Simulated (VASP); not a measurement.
# CO2 (P4_2/mnm) in VASP: single point with PBE

Aim: the single point of CO2 with PBE.

Everything below comes from runs of VASP 6.6.1. Logs are shortened: lines on timing, memory, paths and dates and some standing lists are left out, and cuts for length are marked.

### 1 The cell of the first run

Symmetry: P4_2/mnm, No. 136, tetragonal system. Conventional cell: a = 3.815 Å, b = 3.815 Å, c = 2.477 Å, α = 90.00°, β = 90.00°, γ = 90.00°. C (site symmetry mmm) has 6 O at 1.62 to 1.65 Å within 2.2 Å. O (site symmetry m2m) has 3 C at 1.62 to 1.65 Å and 1 O at 2.09 Å within 2.2 Å.

### 2 Single point, PBE

Contents of INCAR:

```
PREC     = Accurate       # precision mode
ENCUT    = 600            # plane-wave cutoff, eV
EDIFF    = 1E-6           # SCF threshold, eV
ISMEAR   = -1             # smearing method
SIGMA    = 0.1            # smearing width, eV
LREAL    = F              # projectors in reciprocal space
LASPH    = T              # aspherical terms in the spheres
NELM     = 120            # most SCF steps
ALGO     = Normal         # electronic algorithm
ISIF     = 2              # what is computed and relaxed
LWAVE    = F              # write WAVECAR
LCHARG   = T              # write CHGCAR
GGA      = PE             # functional
LELF     = T              # ELF
LVHAR    = T            
NBANDS   = 25             # bands
GGA_COMPAT= F
```

Contents of KPOINTS:

```
Automatic mesh
0
Gamma
  7 7 10
```

Contents of POSCAR:

```
CO2
1.0
    3.8147030000      0.0000000000      0.0000000000
    0.0000000000      3.8147030000      0.0000000000
    0.0000000000      0.0000000000      2.4774760000
C O
2 4
Direct
    0.0000000000      0.0000000000      0.0000000000
    0.5000000000      0.5000000000      0.5000000000
    0.3060400000      0.3060400000      0.0000000000
    0.1939600000      0.8060400000      0.5000000000
    0.6939600000      0.6939600000      0.0000000000
    0.8060400000      0.1939600000      0.5000000000
```

Potentials or basis: VASP PAW PBE potentials, release 64 (C, O).

The run is started by

```
cat potpaw_PBE.64/C/POTCAR potpaw_PBE.64/O/POTCAR > POTCAR
mpirun -np 1 vasp_std > vasp.out
```

OUTCAR:

```text
PREC = Accurate
   ENCUT = 600
   EDIFF = 1E-6
   ISMEAR = -1
   LREAL = F
   LASPH = T
   NELM = 120
   ISIF = 2
   GGA = PE

 ion  position               nearest neighbor table
   1  0.000  0.000  0.000-   4 1.62   6 1.62   4 1.62   6 1.62   5 1.65   3 1.65
   2  0.500  0.500  0.500-   3 1.62   5 1.62   3 1.62   5 1.62   4 1.65   6 1.65
   3  0.306  0.306  0.000-   2 1.62   2 1.62   1 1.65
   4  0.194  0.806  0.500-   1 1.62   1 1.62   2 1.65
   5  0.694  0.694  0.000-   2 1.62   2 1.62   1 1.65
   6  0.806  0.194  0.500-   1 1.62   1 1.62   2 1.65

  LATTYP: Found a simple tetragonal cell.
 ALAT       =     3.8147030000
 C/A-ratio  =     0.6494544923

  Lattice vectors:

 A1 = (   3.8147030000,   0.0000000000,   0.0000000000)
 A2 = (   0.0000000000,   3.8147030000,   0.0000000000)
 A3 = (   0.0000000000,   0.0000000000,   2.4774760000)

Analysis of symmetry for initial positions (statically):
=====================================================================
 Subroutine PRICEL returns:
 Original cell was already a primitive cell.

 Routine SETGRP: Setting up the symmetry group for a
 simple tetragonal supercell.

 Subroutine GETGRP returns: Found 16 space group operations
 (whereof  8 operations were pure point group operations)
 out of a pool of 16 trial point group operations.

The static configuration has the point symmetry D_2h.
 The point group associated with its full space group is D_4h.

Analysis of symmetry for dynamics (positions and initial velocities):
=====================================================================
 Subroutine PRICEL returns:
 Original cell was already a primitive cell.

 Routine SETGRP: Setting up the symmetry group for a
 simple tetragonal supercell.

 Subroutine GETGRP returns: Found 16 space group operations
 (whereof  8 operations were pure point group operations)
 out of a pool of 16 trial point group operations.

The dynamic configuration has the point symmetry D_2h.
 The point group associated with its full space group is D_4h.

 Subroutine INISYM returns: Found 16 space group operations
 (whereof  8 operations are pure point group operations),
 and found     1 'primitive' translations

----------------------------------------------------------------------------------------

                                     Primitive cell

  volume of cell :      36.0521

  direct lattice vectors                    reciprocal lattice vectors
     3.814703000  0.000000000  0.000000000     0.262143606  0.000000000  0.000000000
     0.000000000  3.814703000  0.000000000     0.000000000  0.262143606  0.000000000
     0.000000000  0.000000000  2.477476000     0.000000000  0.000000000  0.403636604

  length of vectors
     3.814703000  3.814703000  2.477476000     0.262143606  0.262143606  0.403636604

  position of ions in fractional coordinates (direct lattice)
     0.000000000  0.000000000  0.000000000
     0.500000000  0.500000000  0.500000000
     0.306040000  0.306040000  0.000000000
     0.193960000  0.806040000  0.500000000
     0.693960000  0.693960000  0.000000000
     0.806040000  0.193960000  0.500000000

  ion indices of the primitive-cell ions
   primitive index   ion index
                 1           1
                 2           2
                 3           3
                 4           4
                 5           5
                 6           6

----------------------------------------------------------------------------------------

 KPOINTS: Automatic mesh

Automatic generation of k-mesh.
 Grid dimensions read from file:
 generate k-points for:    7    7   10

 Generating k-lattice:

  Cartesian coordinates                     Fractional coordinates (reciprocal lattice)
     0.037449087  0.000000000  0.000000000     0.142857143  0.000000000  0.000000000
     0.000000000  0.037449087  0.000000000     0.000000000  0.142857143  0.000000000
     0.000000000  0.000000000  0.040363660     0.000000000  0.000000000  0.100000000

  Length of vectors
     0.037449087  0.037449087  0.040363660

  Shift w.r.t. Gamma in fractional coordinates (k-lattice)
     0.000000000  0.000000000  0.000000000

 Subroutine IBZKPT returns following result:
 ===========================================

 Found     60 irreducible k-points:

 Following reciprocal coordinates:
            Coordinates               Weight
  0.000000  0.000000  0.000000      1.000000
  0.142857  0.000000  0.000000      4.000000
  0.285714  0.000000  0.000000      4.000000
  0.428571  0.000000  0.000000      4.000000
  0.142857  0.142857  0.000000      4.000000
  0.285714  0.142857  0.000000      8.000000
[... 16 lines left out ...]
  0.285714  0.000000  0.200000      8.000000
  0.428571  0.000000  0.200000      8.000000
 [... further k-points ...]
   k-points           NKPTS =     60   k-points in BZ     NKDIM =     60   number of bands    NBANDS=     25
   number of dos      NEDOS =    301   number of ions     NIONS =      6
   total plane-waves  NPLWV =  18000
   dimension x,y,z NGX =    30 NGY =   30 NGZ =   20
   dimension x,y,z NGXF=    60 NGYF=   60 NGZF=   40
   ions per type =               2   4
   NGX,Y,Z   is equivalent  to a cutoff of  13.07, 13.07, 13.42 a.u.
   NGXF,Y,Z  is equivalent  to a cutoff of  26.15, 26.15, 26.84 a.u.
 SYSTEM =  unknown system
   PREC   = accura    normal or accurate (medium, high low for compatibility)
   ISTART =      0    job   : 0-new  1-cont  2-samecut
   ICHARG =      2    charge: 1-file 2-atom 10-const
   ISPIN  =      1    spin polarized calculation?
   LNONCOLLINEAR =      F non collinear calculations
   LSORBIT =      F    spin-orbit coupling
   LASPH  =      T    aspherical Exc in radial PAW
   ENCUT  =  600.0 eV  44.10 Ry    6.64 a.u.   7.62  7.62  4.95*2*pi/ulx,y,z
   NELM   =    120;   NELMIN=  2; NELMDL= -5     # of ELM steps
   EDIFF  = 0.1E-05   stopping-criterion for ELM
   LREAL  =      F    real-space projection
   EDIFFG = 0.1E-04   stopping-criterion for IOM
   NSW    =      0    number of steps for IOM
   IBRION =     -1    ionic relax: 0-MD 1-quasi-New 2-CG
   NFREE  =      0    steps in history (QN), initial steepest desc. (CG)
   ISIF   =      2    stress and relaxation
   ISYM   =      2    0-nonsym 1-usesym 2-fastsym
   POTIM  = 0.5000    time-step for ionic-motion
   TEBEG  =    0.0;   TEEND  =   0.0 temperature during run
   PSTRESS=    0.0 pullay stress
   NELECT =      32.0000    total number of electrons
   NUPDOWN=      -1.0000    fix difference up-down
   EMIN   =  10.00;   EMAX   =-10.00  energy-range for DOS
   EFERMI =   0.00;   METHOD = LEGACY
   ISMEAR =    -1;   SIGMA  =   0.10  broadening in eV -4-tet -1-fermi 0-gaus
   EFERMI_NEDOS =   21; number of points for ismear=-14 and -15
   IALGO  =     38    algorithm
   IMIX   =      4    mixing-type and parameters
     AMIX     =   0.40;   BMIX     =  1.00
     AMIX_MAG =   1.60;   BMIX_MAG =  1.00
  volume/ion in A,a.u.               =       6.01        40.55
  Fermi-wavevector in a.u.,A,eV,Ry     =   1.573311  2.973126 33.678594  2.475307
  Thomas-Fermi vector in A             =   2.674614
   LORBIT       =      0    0 simple, 1 ext, 2 COOP (PROOUT), +10 PAW based schemes
   GGA     = PE    functional components
   LHFCALC =     F    Hartree Fock is set to
   AEXX    =    0.0000 exact exchange contribution
   IVDW    =     0    specifies the selected vdW correction
   LEPSILON=     F    determine dielectric tensor
   LRPA    =     F    only Hartree local field effects (RPA)
 non-spin polarized calculation
  energy-cutoff  :      600.00
  volume of cell :       36.05
 maximum number of plane-waves:      1234
   NGX = 15   NGY = 15   NGZ =  9

 number of electron      31.9999979 magnetization

 Free energy of the ion-electron system (eV)
  ---------------------------------------------------
  ext. energy  EPLUGINS =         0.00000000
  ---------------------------------------------------
  free energy    TOTEN  =       -33.34683818 eV

  energy without entropy =      -33.34502572  energy(sigma->0) =      -33.34593195

 E-fermi :   7.9714     XC(G=0): -13.2047

 val. band max:        7.9022912026   @ k =   0.0000   0.0000   0.0000
 cond. band min:       8.3244888322   @ k =   0.1429   0.0000   0.0000
 fundamental gap:      0.4221976296
 Fermi energy:         7.9713752945

 k-point     1 :       0.0000    0.0000    0.0000
  band No.  band energies     occupation
      1     -17.9237      2.00000
      2     -12.4363      2.00000
      3     -12.4363      2.00000
      4     -12.4090      2.00000
      5      -6.0007      2.00000
      6      -1.2464      2.00000
[... 17 lines left out ...]
     24      16.2857      0.00000
     25      21.1429      0.00000

 k-point     2 :       0.1429    0.0000    0.0000
  band No.  band energies     occupation
      1     -17.7852      2.00000
      2     -13.5662      2.00000
      3     -12.3345      2.00000
      4     -11.5148      2.00000
      5      -6.0463      2.00000
      6      -1.8202      2.00000
[... 17 lines left out ...]
     24      16.0736      0.00000
     25      21.5300      0.00000

 k-point     3 :       0.2857    0.0000    0.0000
  band No.  band energies     occupation
      1     -17.3746      2.00000
      2     -14.7390      2.00000
      3     -12.0460      2.00000
      4     -11.0995      2.00000
      5      -5.8979      2.00000
      6      -2.9964      2.00000
[... 17 lines left out ...]
     24      15.5058      0.00000
     25      22.5370      0.00000

 k-point     4 :       0.4286    0.0000    0.0000
  band No.  band energies     occupation
      1     -16.7072      2.00000
      2     -15.8123      2.00000
      3     -11.6307      2.00000
      4     -11.2272      2.00000
      5      -5.2587      2.00000
      6      -4.2244      2.00000
[... 17 lines left out ...]
     24      14.7426      0.00000
     25      23.8720      0.00000

 k-point     5 :       0.1429    0.1429    0.0000
  band No.  band energies     occupation
      1     -17.6487      2.00000
      2     -13.8701      2.00000
      3     -12.5707      2.00000
      4     -11.1901      2.00000
      5      -6.0156      2.00000
      6      -1.5807      2.00000
[... 17 lines left out ...]
     24      15.9066      0.00000
     25      21.8553      0.00000

 k-point     6 :       0.2857    0.1429    0.0000
  band No.  band energies     occupation
      1     -17.2449      2.00000
      2     -14.7468      2.00000
      3     -12.4371      2.00000
      4     -11.1089      2.00000
      5      -5.6635      2.00000
      6      -2.5223      2.00000
[... 17 lines left out ...]
     24      15.5187      0.00000
     25      22.7242      0.00000
[... 393 lines left out ...]
 k-point    21 :       0.0000    0.0000    0.2000
  band No.  band energies     occupation
      1     -17.2462      2.00000
      2     -12.1513      2.00000
      3     -11.9700      2.00000
      4     -11.9700      2.00000
      5      -6.8827      2.00000
      6      -0.9159      2.00000
[... 17 lines left out ...]
     24      16.1680      0.00000
     25      22.1993      0.00000

 k-point    22 :       0.1429    0.0000    0.2000
  band No.  band energies     occupation
      1     -17.1115      2.00000
      2     -13.0918      2.00000
      3     -11.8860      2.00000
      4     -11.2963      2.00000
      5      -6.6626      2.00000
      6      -1.8317      2.00000
[... 17 lines left out ...]
     24      16.3642      0.00000
     25      22.4006      0.00000

 k-point    23 :       0.2857    0.0000    0.2000
  band No.  band energies     occupation
      1     -16.7127      2.00000
      2     -14.1845      2.00000
      3     -11.6528      2.00000
      4     -10.9706      2.00000
      5      -6.0165      2.00000
      6      -2.5353      2.00000
[... 17 lines left out ...]
     24      16.3883      0.00000
     25      23.0160      0.00000

 k-point    24 :       0.4286    0.0000    0.2000
  band No.  band energies     occupation
      1     -16.0667      2.00000
      2     -15.2059      2.00000
      3     -11.3323      2.00000
      4     -11.0441      2.00000
      5      -5.0315      2.00000
      6      -3.8337      2.00000
[... 17 lines left out ...]
     24      16.2521      0.00000
     25      23.9925      0.00000

 [... further k-points ...]

------------------------ aborting loop because EDIFF is reached ----------------------------------------

  FORCE on cell =-STRESS in cart. coord.  units (eV):
  Direction    XX          YY          ZZ          XY          YZ          ZX
  --------------------------------------------------------------------------------------
  -------------------------------------------------------------------------------------
  Total        3.7972674      3.7972674     -5.2878841      0.0000000      0.0000000      0.0000000
  in kB      168.7527457    168.7527457   -234.9966062      0.0000000      0.0000000      0.0000000
  external PRESSURE =      34.1696284 kB  Pullay stress =       0.0000000 kB

 VOLUME and BASIS-vectors are now :
 -----------------------------------------------------------------------------
  energy-cutoff  :      600.00
  volume of cell :       36.05
      direct lattice vectors                 reciprocal lattice vectors
     3.814703000  0.000000000  0.000000000     0.262143606  0.000000000  0.000000000
     0.000000000  3.814703000  0.000000000     0.000000000  0.262143606  0.000000000
     0.000000000  0.000000000  2.477476000     0.000000000  0.000000000  0.403636604

 POSITION                                       TOTAL-FORCE (eV/Angst)
 -----------------------------------------------------------------------------------
      0.00000      0.00000      0.00000         0.000000     -0.000000      0.000000
      1.90735      1.90735      1.23874         0.000000     -0.000000      0.000000
      1.16745      1.16745      0.00000         0.709457      0.709457     -0.000000
      0.73990      3.07480      1.23874        -0.709457      0.709457     -0.000000
      2.64725      2.64725      0.00000        -0.709457     -0.709457      0.000000
      3.07480      0.73990      1.23874         0.709457     -0.709457      0.000000
 -----------------------------------------------------------------------------------
    total drift:                                0.000000      0.000000      0.000000

  FREE ENERGIE OF THE ION-ELECTRON SYSTEM (eV)
  ---------------------------------------------------
  free  energy   TOTEN  =       -33.3468381754 eV

  energy  without entropy=      -33.3450257183  energy(sigma->0) =      -33.34593195
```

Run time: 33 s. Hardware: 1 thread of Intel Xeon Platinum 8375C at 2.90GHz (Ice Lake), shared host; peak memory 0.17 GiB.

What came out:

```
Free energy            : -33.3468 eV
Pressure               : 3.4 GPa
Largest force          : 1.003 eV/Å
Band gap on the k mesh : 0.06 eV
```

Forces in eV/Å, atoms in the order of the input:
```
C    0.000  0.000  0.000
C    0.000  0.000  0.000
O    0.709  0.709  0.000
O   -0.709  0.709  0.000
O   -0.709 -0.709  0.000
O    0.709 -0.709  0.000
```

Stress tensor (GPa, compression positive):
```
 16.88   0.00   0.00
  0.00  16.88   0.00
  0.00   0.00 -23.50
```

Caveat: the stress differs along the axes, from -23 to 17 GPa; the smearing spreads over this small gap; semilocal functionals underestimate gaps, and a narrow one can read as zero; forces of over 1 eV/Å act on the atoms, so gaps and moduli don't describe the material at rest. A k mesh can miss the band edges.

The gap in the log of VASP goes by the Fermi energy; the results here count the filled bands.